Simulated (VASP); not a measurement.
# GaMo (P-6m2) in VASP: relaxation of cell and atoms with PBE

Aim: the relaxation of cell and atoms of GaMo with PBE.

Program: VASP 6.6.1. These are calculated values, not measurements. Logs are shortened: lines on timing, memory, paths and dates and some standing lists are left out, and cuts for length are marked.

## (1) The cell of the first run

It takes space group P-6m2 (No. 187, hexagonal). The conventional cell has a = 3.109 Å, b = 3.109 Å, c = 5.039 Å, α = 90.00°, β = 90.00°, γ = 120.00°. Within 4.1 Å of Ga (site symmetry -6m2) lie 6 Mo at 3.09 Å and 6 Ga at 3.11 Å. Within 4.1 Å of Mo (site symmetry -6m2) lie 6 Ga at 3.09 Å and 6 Mo at 3.11 Å.

The cell was generated, and may not be a known phase.

## (2) Relaxation of cell and atoms, PBE

Contents of INCAR:

```
SYSTEM = GaMo
  ALGO = Normal
  EDIFF = 1E-7
  EDIFFG = -0.08
  ENCUT = 600
  GGA = PE
  IBRION = 2
  ISIF = 3
  ISMEAR = 0
  LASPH = .TRUE.
  LCHARG = .FALSE.
  LREAL = .FALSE.
  LWAVE = .FALSE.
  NELM = 60
  NSW = 36
  PREC = Accurate
  SIGMA = 0.2
```

Contents of KPOINTS:

```
k-points
0
G
  7 7 4
  0 0 0
```

Contents of POSCAR:

```
GaMo
1.0
    3.1093113900      0.0000000000      0.0000000000
   -1.5546556900      2.6927426500      0.0000000000
    0.0000000000      0.0000000000      5.0386093800
Ga Mo
1 1
Direct
    0.3333333300      0.6666666700      0.0000000000
    0.0000000000      0.0000000000      0.5000000000
```

Potentials or basis: VASP PAW PBE potentials, release 64 (Ga_d, Mo_sv).

The run is started by

```sh
$ cat potpaw_PBE.64/Ga_d/POTCAR potpaw_PBE.64/Mo_sv/POTCAR > POTCAR
$ mpirun -np 1 vasp_std > vasp.out
```

OUTCAR:

```text
SYSTEM = GaMo
   EDIFF = 1E-7
   EDIFFG = -0.08
   ENCUT = 600
   GGA = PE
   IBRION = 2
   ISIF = 3
   ISMEAR = 0
   LASPH = .TRUE.
   LREAL = .FALSE.
   NELM = 60
   NSW = 36
   PREC = Accurate

 ion  position               nearest neighbor table
   1  0.333  0.667  0.000-   2 3.09   2 3.09   2 3.09   2 3.09   2 3.09   2 3.09
   2  0.000  0.000  0.500-   1 3.09   1 3.09   1 3.09   1 3.09   1 3.09   1 3.09

  LATTYP: Found a hexagonal cell.
 ALAT       =     3.1093113900
 C/A-ratio  =     1.6204904392

  Lattice vectors:

 A1 = (   3.1093113900,   0.0000000000,   0.0000000000)
 A2 = (  -1.5546556900,   2.6927426500,   0.0000000000)
 A3 = (   0.0000000000,   0.0000000000,   5.0386093800)

Analysis of symmetry for initial positions (statically):
=====================================================================
 Subroutine PRICEL returns:
 Original cell was already a primitive cell.

 Routine SETGRP: Setting up the symmetry group for a
 hexagonal supercell.

 Subroutine GETGRP returns: Found 12 space group operations
 (whereof 12 operations were pure point group operations)
 out of a pool of 24 trial point group operations.

The static configuration has the point symmetry D_3h.

Analysis of symmetry for dynamics (positions and initial velocities):
=====================================================================
 Subroutine PRICEL returns:
 Original cell was already a primitive cell.

 Routine SETGRP: Setting up the symmetry group for a
 hexagonal supercell.

 Subroutine GETGRP returns: Found 12 space group operations
 (whereof 12 operations were pure point group operations)
 out of a pool of 24 trial point group operations.

The dynamic configuration has the point symmetry D_3h.

 Subroutine INISYM returns: Found 12 space group operations
 (whereof 12 operations are pure point group operations),
 and found     1 'primitive' translations

----------------------------------------------------------------------------------------

                                     Primitive cell

  volume of cell :      42.1861

  direct lattice vectors                    reciprocal lattice vectors
     3.109311390  0.000000000  0.000000000     0.321614620  0.185684287  0.000000000
    -1.554655690  2.692742650  0.000000000     0.000000000  0.371368575  0.000000000
     0.000000000  0.000000000  5.038609380     0.000000000  0.000000000  0.198467459

  length of vectors
     3.109311390  3.109311386  5.038609380     0.371368574  0.371368575  0.198467459

  position of ions in fractional coordinates (direct lattice)
     0.333333330  0.666666670  0.000000000
     0.000000000  0.000000000  0.500000000

  ion indices of the primitive-cell ions
   primitive index   ion index
                 1           1
                 2           2

----------------------------------------------------------------------------------------

 KPOINTS: k-points

Automatic generation of k-mesh.
 Grid dimensions read from file:
 generate k-points for:    7    7    4

 Generating k-lattice:

  Cartesian coordinates                     Fractional coordinates (reciprocal lattice)
     0.045944946  0.026526327  0.000000000     0.142857143  0.000000000  0.000000000
     0.000000000  0.053052654  0.000000000     0.000000000  0.142857143  0.000000000
     0.000000000  0.000000000  0.049616865     0.000000000  0.000000000  0.250000000

  Length of vectors
     0.053052653  0.053052654  0.049616865

  Shift w.r.t. Gamma in fractional coordinates (k-lattice)
     0.000000000  0.000000000  0.000000000

 Subroutine IBZKPT returns following result:
 ===========================================

 Found     24 irreducible k-points:

 Following reciprocal coordinates:
            Coordinates               Weight
  0.000000  0.000000  0.000000      1.000000
  0.142857  0.000000  0.000000      6.000000
  0.285714  0.000000  0.000000      6.000000
  0.428571  0.000000  0.000000      6.000000
  0.142857  0.142857  0.000000      6.000000
  0.285714  0.142857  0.000000     12.000000
[... 16 lines left out ...]
  0.428571  0.142857  0.500000      6.000000
  0.285714  0.285714  0.500000      6.000000
   k-points           NKPTS =     24   k-points in BZ     NKDIM =     24   number of bands    NBANDS=     17
   number of dos      NEDOS =    301   number of ions     NIONS =      2
   total plane-waves  NPLWV =  31360
   dimension x,y,z NGX =    28 NGY =   28 NGZ =   40
   dimension x,y,z NGXF=    56 NGYF=   56 NGZF=   80
   ions per type =               1   1
   NGX,Y,Z   is equivalent  to a cutoff of  14.97, 14.97, 13.20 a.u.
   NGXF,Y,Z  is equivalent  to a cutoff of  29.94, 29.94, 26.40 a.u.
 SYSTEM =  GaMo
   PREC   = accura    normal or accurate (medium, high low for compatibility)
   ISTART =      0    job   : 0-new  1-cont  2-samecut
   ICHARG =      2    charge: 1-file 2-atom 10-const
   ISPIN  =      1    spin polarized calculation?
   LNONCOLLINEAR =      F non collinear calculations
   LSORBIT =      F    spin-orbit coupling
   LASPH  =      T    aspherical Exc in radial PAW
   ENCUT  =  600.0 eV  44.10 Ry    6.64 a.u.   6.21  6.21 10.06*2*pi/ulx,y,z
   NELM   =     60;   NELMIN=  2; NELMDL= -5     # of ELM steps
   EDIFF  = 0.1E-06   stopping-criterion for ELM
   LREAL  =      F    real-space projection
   EDIFFG = -.8E-01   stopping-criterion for IOM
   NSW    =     36    number of steps for IOM
   IBRION =      2    ionic relax: 0-MD 1-quasi-New 2-CG
   NFREE  =      1    steps in history (QN), initial steepest desc. (CG)
   ISIF   =      3    stress and relaxation
   ISYM   =      2    0-nonsym 1-usesym 2-fastsym
   POTIM  = 0.5000    time-step for ionic-motion
   TEBEG  =    0.0;   TEEND  =   0.0 temperature during run
   PSTRESS=    0.0 pullay stress
   NELECT =      27.0000    total number of electrons
   NUPDOWN=      -1.0000    fix difference up-down
   EMIN   =  10.00;   EMAX   =-10.00  energy-range for DOS
   EFERMI =   0.00;   METHOD = LEGACY
   ISMEAR =     0;   SIGMA  =   0.20  broadening in eV -4-tet -1-fermi 0-gaus
   EFERMI_NEDOS =   21; number of points for ismear=-14 and -15
   IALGO  =     38    algorithm
   IMIX   =      4    mixing-type and parameters
     AMIX     =   0.40;   BMIX     =  1.00
     AMIX_MAG =   1.60;   BMIX_MAG =  1.00
  volume/ion in A,a.u.               =      21.09       142.34
  Fermi-wavevector in a.u.,A,eV,Ry     =   1.410824  2.666071 27.081367  1.990424
  Thomas-Fermi vector in A             =   2.532738
   LORBIT       =      0    0 simple, 1 ext, 2 COOP (PROOUT), +10 PAW based schemes
   GGA     = PE    functional components
   LHFCALC =     F    Hartree Fock is set to
   AEXX    =    0.0000 exact exchange contribution
   IVDW    =     0    specifies the selected vdW correction
   LEPSILON=     F    determine dielectric tensor
   LRPA    =     F    only Hartree local field effects (RPA)
 conjugate gradient relaxation of ions
 non-spin polarized calculation
 Gauss-broadening in eV      SIGMA  =   0.20
  energy-cutoff  :      600.00
  volume of cell :       42.19
 maximum number of plane-waves:      1430
 NGX is ok and might be reduce to    28

--------------------------------------- Ionic step        1  -------------------------------------------

 number of electron      27.0000006 magnetization

 Free energy of the ion-electron system (eV)
  ---------------------------------------------------
  ext. energy  EPLUGINS =         0.00000000
  ---------------------------------------------------
  free energy    TOTEN  =       -12.61464455 eV

  energy without entropy =      -12.56280106  energy(sigma->0) =      -12.58872280

------------------------ aborting loop because EDIFF is reached ----------------------------------------

  FORCE on cell =-STRESS in cart. coord.  units (eV):
  Direction    XX          YY          ZZ          XY          YZ          ZX
  --------------------------------------------------------------------------------------
  -------------------------------------------------------------------------------------
  Total       -6.3144278     -6.3144278     -7.7705390     -0.0000000      0.0000000      0.0000000
  in kB     -239.8141611   -239.8141607   -295.1154646     -0.0000004      0.0000000      0.0000000
  external PRESSURE =    -258.2479288 kB  Pullay stress =       0.0000000 kB
[... 21 lines left out ...]
  energy  without entropy=      -12.5628010559  energy(sigma->0) =      -12.58872280

--------------------------------------- Ionic step        2  -------------------------------------------

 number of electron      27.0000001 magnetization

 E-fermi :  13.0205     XC(G=0): -14.0827

 val. band max:       12.9733818209   @ k =   0.4286   0.1429   0.0000
 cond. band min:      13.0341881627   @ k =   0.1429   0.1429   0.5000
 fundamental gap:      0.0608063418
 Fermi energy:        13.0205150485

 k-point     1 :       0.0000    0.0000    0.0000
  band No.  band energies     occupation
      1     -47.6610      2.00000
      2     -21.9753      2.00000
      3     -20.7380      2.00000
      4     -20.7380      2.00000
      5      -2.1015      2.00000
      6      -1.9019      2.00000
[... 9 lines left out ...]
     16      15.6353      0.00000
     17      20.3683      0.00000
[... 707 lines left out ...]
  energy  without entropy=      -13.7840935215  energy(sigma->0) =      -13.80306197

--------------------------------------- Ionic step        9  -------------------------------------------

 number of electron      26.9999997 magnetization

 Free energy of the ion-electron system (eV)
  ---------------------------------------------------
  ext. energy  EPLUGINS =         0.00000000
  ---------------------------------------------------
  free energy    TOTEN  =       -13.82284522 eV

  energy without entropy =      -13.78506677  energy(sigma->0) =      -13.80395599

 E-fermi :   9.5552     XC(G=0): -12.6926

 val. band max:        9.4365167460   @ k =   0.2857   0.1429   0.5000
 cond. band min:       9.5645934343   @ k =   0.4286   0.1429   0.0000
 fundamental gap:      0.1280766883
 Fermi energy:         9.5551829497

 k-point     1 :       0.0000    0.0000    0.0000
  band No.  band energies     occupation
      1     -51.2884      2.00000
      2     -25.4722      2.00000
      3     -24.8554      2.00000
      4     -24.8554      2.00000
      5      -5.0478      2.00000
      6      -5.0302      2.00000
[... 9 lines left out ...]
     16      11.3569      0.00000
     17      14.8988      0.00000
[... 487 lines left out ...]
  FREE ENERGIE OF THE ION-ELECTRON SYSTEM (eV)
  ---------------------------------------------------
  free  energy   TOTEN  =       -13.8228452187 eV

  energy  without entropy=      -13.7850667665  energy(sigma->0) =      -13.80395599

 reached required accuracy - stopping structural energy minimisation
```

Run time: 60 s. Hardware: 1 thread of Intel Xeon 8481C, shared host; peak memory 0.2 GiB.

What came out:

* Free energy: -13.8228 eV
* Relaxed volume: 15.68 Å³/atom
* Relaxed cell: a = 2.869 Å, b = 2.869 Å, c = 4.399 Å, α = 90.00°, β = 90.00°, γ = 120.00°
* Space group after relaxing (to 0.1 Å): P-6m2 (No. 187)
* Energy gained by relaxing: 604.1 meV/atom
* Ionic steps: 9
* Pressure after relaxing: 0.0 GPa
* Band gap on the k mesh: zero (an odd number of electrons rules out a gap without spin polarisation)

The path:
```tsv
step	energy change (eV)	largest force (eV/Å)	pressure (GPa)	volume (Å³)
1	0.0000	0.0000	-25.82	42.19
2	0.0202	0.0000	72.65	24.63
3	-1.1880	0.0000	-1.86	31.69
4	-1.1907	0.0000	-0.28	31.40
5	-1.1910	0.0000	0.83	31.21
6	-1.2075	0.0000	1.03	31.18
7	-1.2077	0.0000	0.98	31.18
8	-1.2074	0.0000	-1.20	31.57
9	-1.2082	0.0000	0.02	31.35
```

Final structure:
```yaml
crystal:
  lattice:
    - [2.86877, 0.00000, 0.00000]
    - [-1.43439, 2.48443, 0.00000]
    - [0.00000, 0.00000, 4.39904]
  atoms:
    - { symbol: Ga, position: [0.33333, 0.66667, 0.00000] }
    - { symbol: Mo, position: [0.00000, 0.00000, 0.50000] }
```

Caveat: the volume moved by over 15 % at a fixed basis, so the end points are rough.

The gap in the log of VASP goes by the Fermi energy; the results here count the filled bands.